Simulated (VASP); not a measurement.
Co, 2 atoms in the cell. It takes space group P6_3/mmc (No. 194, hexagonal). Conventional cell: a = 2.518 Å, b = 2.518 Å, c = 4.106 Å, α = 90.00°, β = 90.00°, γ = 120.00°. Co (site symmetry -6m2) has 12 Co at 2.52 Å within 3.3 Å. 

* Program: VASP 6.6.1
* Task: single point
* Functional: r2SCAN
* Potentials or basis: VASP PAW PBE potentials, release 64 (Co)
* Cutoff: 520 eV
* k mesh: 18 × 18 × 10
* Occupations: gaussian, width 0.1 eV
* Spin: collinear spin, ferromagnetic start
* Starting moments: [2.09, 2.09] μB
* Dipole correction: no
* Further INCAR settings: ALGO = Normal; EDIFF = 1e-06; NBANDS = 20

Potentials or basis: VASP PAW PBE potentials, release 64 (Co).

Run with:

```bash
$ cat potpaw_PBE.64/Co/POTCAR > POTCAR
$ cp INCAR.step1 INCAR
$ mpirun -np 1 vasp_std > vasp.out
$ cp INCAR.step2 INCAR
$ mpirun -np 1 vasp_std > vasp.out
```

Hardware: 1 thread of Intel(R) Xeon(R) 6975P-C (Granite Rapids), with other jobs on the host.

Task: How long does it take, and how much memory?

Result: It took 4.5 min on 1 thread of Intel(R) Xeon(R) 6975P-C (Granite Rapids), with other jobs on the host, peak memory 0.26 GiB. Counts: k points 222.
